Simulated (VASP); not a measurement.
A run of VASP 6.6.1 is set up as follows.

File INCAR:

```
SYSTEM = Dy
PREC = Accurate
ENCUT = 520
EDIFF = 1E-8
ISMEAR = -1
SIGMA = 0.03
LREAL = .FALSE.
LASPH = .TRUE.
NELM = 150
ALGO = Normal
ISIF = 2
LWAVE = .FALSE.
LCHARG = .FALSE.
ISPIN = 2
MAGMOM = 5
LORBIT = 11
LMAXMIX = 6
GGA = PE
LEFG = .TRUE.
NBANDS = 20
```

The input KPOINTS:

```
Automatic mesh
0
G
  11 11 11
  0 0 0
```

The input POSCAR:

```
Dy
1.0
    3.3426371432      0.0000000000      0.0000000000
    0.0000000000      3.3426371432      0.0000000000
    0.0000000000      0.0000000000      3.3426371432
Dy
1
Direct
    0.0000000000      0.0000000000      0.0000000000
```

Potentials or basis: VASP PAW PBE potentials, release 64 (Dy).

Run with:

```console
$ cat potpaw_PBE.64/Dy/POTCAR > POTCAR
$ mpirun -np 1 vasp_std > vasp.out
```

(1) Predict the pressure.

(2) Predict the site moments.

(3) What does it give for the net moment?

Results:

(1) -0.7 GPa.

(2) Dy +4.46 μB.

(3) 4.61 μB per cell.

Caveat: the magnetic or orbital state may not be the lowest.

Run time: the VASP run behind this needed 2.8 min on one MPI rank of Intel Xeon Platinum 8124M (Skylake/Cascade Lake). The host was shared, so the time is rough.
